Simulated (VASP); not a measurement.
# FePF2 (P1) in VASP: single point with r2SCAN+U

Aim: the single point of FePF2 with r2SCAN+U.

Everything below comes from runs of VASP 6.6.1. Logs are shortened: lines on timing, memory, paths and dates and some standing lists are left out, and cuts for length are marked.

**1. The cell of the first run**

The typed cell holds 4 atoms: a = 3.096 Å, b = 2.987 Å, c = 6.631 Å, α = 78.08°, β = 104.67°, γ = 118.92°.

**2. Single point, r2SCAN+U**

File POSCAR:

```
FePF2
1.0
    3.0953880000      0.0602330000     -0.0397550000
   -1.4955310000      2.5857190000     -0.0300700000
   -1.6113660000      0.7242280000      6.3910400000
P F Fe
1 2 1
Direct
    0.9704270000      0.9981790000      0.9973890000
    0.0539320000      0.8440090000      0.3118500000
    0.8876660000      0.1200370000      0.6581120000
    0.5417470000      0.5687270000      0.4958400000
```

File INCAR.step1:

```
PREC     = Accurate       # precision mode
ENCUT    = 520            # plane-wave cutoff, eV
ISMEAR   = -1             # smearing method
SIGMA    = 0.1            # smearing width, eV
LREAL    = False          # projectors in reciprocal space
LASPH    = True           # aspherical terms in the spheres
NELM     = 150            # most SCF steps
LMAXMIX  = 4              # l up to which the mixer works
LDAU     = True           # DFT+U
LDAUTYPE = 2            
LDAUL    = -1 -1 2        # shell
LDAUU    = 0 0 5.04       # U, eV
LDAUJ    = 0 0 0        
NBANDS   = 22             # bands
GGA      = PE             # functional
ALGO     = Normal         # electronic algorithm
EDIFF    = 1E-4           # SCF threshold, eV
LWAVE    = True           # write WAVECAR
LCHARG   = False          # write CHGCAR
```

File INCAR.step2:

```
PREC     = Accurate       # precision mode
ENCUT    = 520            # plane-wave cutoff, eV
EDIFF    = 1E-6           # SCF threshold, eV
ISMEAR   = -1             # smearing method
SIGMA    = 0.1            # smearing width, eV
LREAL    = False          # projectors in reciprocal space
LASPH    = True           # aspherical terms in the spheres
NELM     = 150            # most SCF steps
ALGO     = Normal         # electronic algorithm
ISIF     = 2              # what is computed and relaxed
LWAVE    = False          # write WAVECAR
LCHARG   = False          # write CHGCAR
LMAXMIX  = 4              # l up to which the mixer works
LDAU     = True           # DFT+U
LDAUTYPE = 2            
LDAUL    = -1 -1 2        # shell
LDAUU    = 0 0 5.04       # U, eV
LDAUJ    = 0 0 0        
LDAUPRINT= 1            
METAGGA  = R2SCAN         # meta-GGA
LMIXTAU  = True         
NBANDS   = 22             # bands
ISTART   = 1
```

File KPOINTS:

```
Automatic mesh
0
Gamma
  7 7 3
  0 0.5 0
```

Potentials or basis: VASP PAW PBE potentials, release 64 (P, F, Fe).

On the command line:

```sh
cat potpaw_PBE.64/P/POTCAR potpaw_PBE.64/F/POTCAR potpaw_PBE.64/Fe/POTCAR > POTCAR
cp INCAR.step1 INCAR
mpirun -np 1 vasp_std > vasp.out
cp INCAR.step2 INCAR
mpirun -np 1 vasp_std > vasp.out
```

OUTCAR:

```text
PREC = Accurate
   ENCUT = 520
   EDIFF = 1E-6
   ISMEAR = -1
   LREAL = False
   LASPH = True
   NELM = 150
   ISIF = 2
   METAGGA = R2SCAN
   ISTART = 1

 ion  position               nearest neighbor table
   1  0.970  0.998  0.997-   2 2.02   3 2.17
   2  0.054  0.844  0.312-   4 2.00   1 2.02   4 2.07   4 2.33
   3  0.888  0.120  0.658-   4 1.86   4 2.08   1 2.17   4 2.22
   4  0.542  0.569  0.496-   3 1.86   2 2.00   2 2.07   3 2.08   3 2.22   2 2.33

  LATTYP: Found a triclinic cell.
 ALAT       =     3.0962292139
 B/A-ratio  =     0.9647916469
 C/A-ratio  =     2.1217299763
 COS(alpha) =     0.0194652616
 COS(beta)  =     0.2157485111
 COS(gamma) =     0.4835394696

  Lattice vectors:

 A1 = (  -3.0953880000,  -0.0602330000,   0.0397550000)
 A2 = (  -1.4955310000,   2.5857190000,  -0.0300700000)
 A3 = (  -1.4840220000,  -0.7844610000,  -6.3512850000)

Analysis of symmetry for initial positions (statically):
=====================================================================
 Subroutine PRICEL returns:
 Original cell was already a primitive cell.

 Routine SETGRP: Setting up the symmetry group for a
 triclinic supercell.

 Subroutine GETGRP returns: Found  1 space group operations
 (whereof  1 operations were pure point group operations)
 out of a pool of  2 trial point group operations.

The static configuration has the point symmetry C_1 .

Analysis of symmetry for dynamics (positions and initial velocities):
=====================================================================
 Subroutine PRICEL returns:
 Original cell was already a primitive cell.

 Routine SETGRP: Setting up the symmetry group for a
 triclinic supercell.

 Subroutine GETGRP returns: Found  1 space group operations
 (whereof  1 operations were pure point group operations)
 out of a pool of  2 trial point group operations.

[... 148 lines left out ...]

spin component  1

  0.7315 -0.0128 -0.0117  0.3805  0.0180
 -0.0128  0.4518  0.0311 -0.0035  0.3982
 -0.0117  0.0311  0.9684  0.0194 -0.0215
  0.3805 -0.0035  0.0194  0.3728 -0.0103
  0.0180  0.3982 -0.0215 -0.0103  0.6629

spin component  2

  0.7315 -0.0128 -0.0117  0.3805  0.0180
 -0.0128  0.4518  0.0311 -0.0035  0.3982
 -0.0117  0.0311  0.9684  0.0194 -0.0215
  0.3805 -0.0035  0.0194  0.3728 -0.0103
  0.0180  0.3982 -0.0215 -0.0103  0.6629

 occupancies and eigenvectors

  o =  0.1224  v =  0.4616  0.4148 -0.0011 -0.7092 -0.3345  0.0000  0.0000  0.0000  0.0000  0.0000      0.0000  0.0000  0.0000  0.0000  0.0000  0.0000  0.0000  0.0000  0.0000  0.0000
  o =  0.1224  v =  0.0000  0.0000  0.0000  0.0000  0.0000  0.4616  0.4148 -0.0011 -0.7092 -0.3345      0.0000  0.0000  0.0000  0.0000  0.0000  0.0000  0.0000  0.0000  0.0000  0.0000
  o =  0.1517  v = -0.2710  0.6745 -0.0539  0.4581 -0.5088  0.0000  0.0000  0.0000  0.0000  0.0000      0.0000  0.0000  0.0000  0.0000  0.0000  0.0000  0.0000  0.0000  0.0000  0.0000
  o =  0.1517  v =  0.0000  0.0000  0.0000  0.0000  0.0000 -0.2710  0.6745 -0.0539  0.4581 -0.5088      0.0000  0.0000  0.0000  0.0000  0.0000  0.0000  0.0000  0.0000  0.0000  0.0000
  o =  0.9683  v =  0.0000  0.0000  0.0000  0.0000  0.0000 -0.0008  0.4865 -0.5546 -0.0331  0.6743      0.0000  0.0000  0.0000  0.0000  0.0000  0.0000  0.0000  0.0000  0.0000  0.0000
  o =  0.9683  v = -0.0008  0.4865 -0.5546 -0.0331  0.6743  0.0000  0.0000  0.0000  0.0000  0.0000      0.0000  0.0000  0.0000  0.0000  0.0000  0.0000  0.0000  0.0000  0.0000  0.0000
  o =  0.9718  v =  0.0000  0.0000  0.0000  0.0000  0.0000 -0.0980 -0.3655 -0.8226 -0.0796 -0.4169      0.0000  0.0000  0.0000  0.0000  0.0000  0.0000  0.0000  0.0000  0.0000  0.0000
  o =  0.9718  v = -0.0980 -0.3655 -0.8226 -0.0796 -0.4169  0.0000  0.0000  0.0000  0.0000  0.0000      0.0000  0.0000  0.0000  0.0000  0.0000  0.0000  0.0000  0.0000  0.0000  0.0000
  o =  0.9731  v =  0.0000  0.0000  0.0000  0.0000  0.0000  0.8390 -0.0526 -0.1134  0.5289 -0.0283      0.0000  0.0000  0.0000  0.0000  0.0000  0.0000  0.0000  0.0000  0.0000  0.0000
  o =  0.9731  v =  0.8390 -0.0526 -0.1134  0.5289 -0.0283  0.0000  0.0000  0.0000  0.0000  0.0000      0.0000  0.0000  0.0000  0.0000  0.0000  0.0000  0.0000  0.0000  0.0000  0.0000

 number of electron      27.0000014 magnetization

 Free energy of the ion-electron system (eV)
  ---------------------------------------------------
  ext. energy  EPLUGINS =         0.00000000
  ---------------------------------------------------
  free energy    TOTEN  =       -28.79962453 eV

  energy without entropy =      -28.74344839  energy(sigma->0) =      -28.77153646

 E-fermi :   5.9127     XC(G=0): -11.1031

 val. band max:        5.9060652653   @ k =  -0.2857   0.2143   0.0000
 cond. band min:       5.9178460206   @ k =   0.2857  -0.3571   0.3333
 fundamental gap:      0.0117807552
 Fermi energy:         5.9127387428

 k-point     1 :      -0.0000    0.0714   -0.0000
  band No.  band energies     occupation
      1     -23.3850      2.00000
      2     -22.9634      2.00000
      3      -7.8204      2.00000
      4      -4.2407      2.00000
      5      -3.6211      2.00000
      6      -3.3363      2.00000
[... 589 lines left out ...]
     21      14.5240      0.00000
     22      15.6071      0.00000

 [... further k-points ...]

------------------------ aborting loop because EDIFF is reached ----------------------------------------

  FORCE on cell =-STRESS in cart. coord.  units (eV):
  Direction    XX          YY          ZZ          XY          YZ          ZX
  --------------------------------------------------------------------------------------
  -------------------------------------------------------------------------------------
  Total       -1.1263074     -0.3144331      6.6833846     -0.4714190      0.4602398     -0.5764880
  in kB      -34.9202965     -9.7487573    207.2132172    -14.6159840     14.2693838    -17.8735673
  external PRESSURE =      54.1813878 kB  Pullay stress =       0.0000000 kB

 VOLUME and BASIS-vectors are now :
 -----------------------------------------------------------------------------
  energy-cutoff  :      520.00
  volume of cell :       51.68
      direct lattice vectors                 reciprocal lattice vectors
     3.095388000  0.060233000 -0.039755000     0.320210248  0.185897456  0.059668499
    -1.495531000  2.585719000 -0.030070000    -0.008006474  0.381582501 -0.045259315
    -1.611366000  0.724228000  6.391040000     0.001954174  0.002951717  0.156627274

 POSITION                                       TOTAL-FORCE (eV/Angst)
 -----------------------------------------------------------------------------------
     -0.09612      3.36180      6.30576        -0.000574      0.011861     -0.214346
     -1.59781      2.41147      1.96552         0.353020      0.708613      1.979740
      1.50769      0.84047      4.16712         0.292951      1.997744     -0.886300
      0.02739      1.86230      3.13029        -0.645398     -2.718218     -0.879095
 -----------------------------------------------------------------------------------
    total drift:                               -0.002677     -0.000345      0.001865

  FREE ENERGIE OF THE ION-ELECTRON SYSTEM (eV)
  ---------------------------------------------------
  free  energy   TOTEN  =       -28.7996245283 eV

  energy  without entropy=      -28.7434483896  energy(sigma->0) =      -28.77153646
```

OSZICAR.step1:

```text
N       E                     dE             d eps       ncg     rms          rms(c)
DAV:   1     0.216706812384E+03    0.21671E+03   -0.13129E+04  3256   0.124E+03
DAV:   2     0.549186257678E+01   -0.21121E+03   -0.19750E+03  3394   0.315E+02
DAV:   3    -0.131045506071E+02   -0.18596E+02   -0.18071E+02  4020   0.102E+02
DAV:   4    -0.134631774028E+02   -0.35863E+00   -0.35779E+00  3568   0.147E+01
DAV:   5    -0.134705523385E+02   -0.73749E-02   -0.73742E-02  3980   0.221E+00    0.131E+01
DAV:   6    -0.171034927142E+02   -0.36329E+01   -0.44355E+01  4576   0.478E+01    0.209E+01
DAV:   7    -0.141811993475E+02    0.29223E+01   -0.25465E+01  4592   0.434E+01    0.641E+00
DAV:   8    -0.151865287952E+02   -0.10053E+01   -0.74729E-01  3952   0.627E+00    0.384E+00
DAV:   9    -0.157614137038E+02   -0.57488E+00   -0.42460E-01  4606   0.777E+00    0.191E+00
DAV:  10    -0.157449253427E+02    0.16488E-01   -0.15461E-01  4928   0.390E+00    0.803E-01
DAV:  11    -0.157469577348E+02   -0.20324E-02   -0.41803E-02  5228   0.185E+00    0.242E-01
DAV:  12    -0.157473352994E+02   -0.37756E-03   -0.11207E-02  4006   0.828E-01    0.150E-01
DAV:  13    -0.157473265079E+02    0.87915E-05   -0.60040E-04  3838   0.293E-01
   1 F= -.15747327E+02 E0= -.15713352E+02  d E =-.679493E-01
```

Wall time 2.6 min (1 thread of AMD EPYC 9R45 (Zen 5), shared host); peak memory 0.2 GiB.

Results:

- Free energy: -28.7996 eV
- Pressure: 5.4 GPa
- Largest force: 2.929 eV/Å

Forces in eV/Å, atoms in the order of the input:
```
P   -0.001  0.012 -0.214
F    0.353  0.709  1.980
F    0.293  1.998 -0.886
Fe  -0.645 -2.718 -0.879
```

Stress tensor (GPa, compression positive):
```
-3.49 -1.46 -1.79
-1.46 -0.97  1.43
-1.79  1.43 20.72
```

Eigenvalues of the final occupation matrices:
```tsv
site	spin	trace	eigenvalues
site 4 d	1	3.19	0.12 0.15 0.97 0.97 0.97
site 4 d	2	3.19	0.12 0.15 0.97 0.97 0.97
```

Caveat: the PAW data sets were made with another functional, which shifts forces and pressure a little; an odd number of electrons without spin polarisation forces a metal; a magnetic or distorted state may lie lower; the run has no spin polarisation; U without spin polarisation on a metal has little footing.
